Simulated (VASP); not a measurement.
Write the native input for VASP 6.6.1 that does the following.

```
Task                   : relaxation of cell and atoms
Functional             : PBE
Potentials or basis    : VASP PAW PBE potentials, release 64 (Ho_3, Si, I), 4f in core
Cutoff                 : 500 eV
k mesh                 : 3 × 3 × 3
Occupations            : gaussian, width 0.2 eV
Spin                   : no spin polarisation
Dipole correction      : no
Mended                 : yes
Further INCAR settings : ALGO = Normal; EDIFF = 1e-07; IBRION = 2; EDIFFG = -0.08; NSW = 36; ISIF = 3
```

The structure of HoSiI4 lies in POSCAR:

```
HoSiI4
1.0
    0.0000000000      4.8235067800      4.8235067800
    4.8235067800      0.0000000000      4.8235067800
    4.8235067800      4.8235067800      0.0000000000
Ho Si I
1 1 4
Direct
    0.7500000000      0.7500000000      0.7500000000
    0.0000000000      0.0000000000      0.0000000000
    0.8748119800      0.3750626700      0.3750626700
    0.3750626700      0.3750626700      0.3750626700
    0.3750626700      0.8748119800      0.3750626700
    0.3750626700      0.3750626700      0.8748119800
```

The cell was built from a structure type or drawn by symmetry, and may not be a known phase.

The input as run:

INCAR

```
SYSTEM = HoSiI4
PREC = Accurate
ENCUT = 500
EDIFF = 1E-7
ISMEAR = 0
SIGMA = 0.2
LREAL = .False.
LASPH = .True.
NELM = 200
ALGO = Normal
ISIF = 3
LWAVE = .False.
LCHARG = .False.
GGA = PE
IBRION = 2
NSW = 36
EDIFFG = -0.08
GGA_COMPAT = .False.
NELMIN = 4
LMAXMIX = 6
```

KPOINTS

```
Automatic mesh
0
Gamma
  3 3 3
  0 0 0
```

Potentials or basis: VASP PAW PBE potentials, release 64 (Ho_3, Si, I), 4f in core.

The run is started by

```bash
$ cat potpaw_PBE.64/Ho_3/POTCAR potpaw_PBE.64/Si/POTCAR potpaw_PBE.64/I/POTCAR > POTCAR
$ mpirun -np 1 vasp_std > vasp.out
```

Results of the run:

| Item | Value |
| --- | --- |
| Relaxed volume | 34.98 Å³/atom |
| Relaxed cell | a = 6.670 Å, b = 6.670 Å, c = 6.670 Å, α = 60.00°, β = 60.00°, γ = 60.00° |
| Space group after relaxing (to 0.1 Å) | F-43m (No. 216) |
| Energy gained by relaxing | 11.3 meV/atom |
| Ionic steps | 3 |
| Pressure after relaxing | 0.0 GPa |
| Largest force after relaxing | 0.012 eV/Å |
| Band gap on the k mesh | zero (an odd number of electrons rules out a gap without spin polarisation) |

Caveat: the k points lie up to 0.38 Å⁻¹ apart in the final cell, too coarse for converged energies and pressures of a metal; spin-orbit coupling is left out, which moves the levels of the heavy elements; the 4f electrons are frozen in the core, so they carry no moment and show no levels; an odd number of electrons without spin polarisation forces a metal; a magnetic or distorted state may lie lower; the run has no spin polarisation.

Run time: 76 s on 1 thread of Intel(R) Xeon(R) 6975P-C (Granite Rapids) (shared host), peak memory 0.36 GiB.
